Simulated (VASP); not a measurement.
A run of VASP 6.6.1:

Contents of POSCAR:

```
AlN
1.0
    3.0514380000      0.0000000000      0.0000000000
   -1.5257190000      2.6426230000      0.0000000000
    0.0000000000      0.0000000000     15.0000000000
Al N
1 1
Direct
    0.3333330000      0.6666670000      0.5000000000
    0.6666670000      0.3333330000      0.5000000000
```

The input INCAR.step1:

```
SYSTEM = AlN
ALGO     = Normal         ! electronic algorithm
EDIFF    = 1E-5           ! SCF threshold, eV
ENCUT    = 520            ! plane-wave cutoff, eV
GGA      = PE             ! functional
GGA_COMPAT= .False.      
ISIF     = 2              ! what is computed and relaxed
ISMEAR   = -1             ! smearing method
LASPH    = .True.         ! aspherical terms in the spheres
LCHARG   = .False.        ! write CHGCAR
LREAL    = .False.        ! projectors in reciprocal space
LWAVE    = .True.         ! write WAVECAR
NBANDS   = 11             ! bands
NELM     = 120            ! most SCF steps
NELMDL   = -8           
PREC     = Accurate       ! precision mode
SIGMA    = 0.05           ! smearing width, eV
```

Contents of INCAR.step2:

```
SYSTEM = AlN
ALGO     = Normal         ! electronic algorithm
EDIFF    = 1E-6           ! SCF threshold, eV
ENCUT    = 520            ! plane-wave cutoff, eV
GGA      = PE             ! functional
GGA_COMPAT= .False.      
HFSCREEN = 0.2079         ! screening, 1/A
ISIF     = 2              ! what is computed and relaxed
ISMEAR   = -1             ! smearing method
ISTART   = 1            
LASPH    = .True.         ! aspherical terms in the spheres
LCHARG   = .False.        ! write CHGCAR
LHFCALC  = .True.         ! exact exchange
LREAL    = .False.        ! projectors in reciprocal space
LWAVE    = .False.        ! write WAVECAR
NBANDS   = 11             ! bands
NELM     = 120            ! most SCF steps
PREC     = Accurate       ! precision mode
PRECFOCK = Normal       
SIGMA    = 0.05           ! smearing width, eV
```

The input KPOINTS:

```
k-points
0
Gamma
  6 6 1
  0 0 0
```

Potentials or basis: VASP PAW PBE potentials, release 64 (Al, N).

Run with:

```bash
$ cat potpaw_PBE.64/Al/POTCAR potpaw_PBE.64/N/POTCAR > POTCAR
$ cp INCAR.step1 INCAR
$ mpirun -np 1 vasp_std > vasp.out
$ cp INCAR.step2 INCAR
$ mpirun -np 1 vasp_std > vasp.out
```

Hardware: 1 thread of Intel Xeon 8259CL (shared host).

How long does it take, and how much memory?

It took 4 min on 1 thread of Intel Xeon 8259CL, with other jobs on the host, peak memory 0.34 GiB. Counts: k points 7.
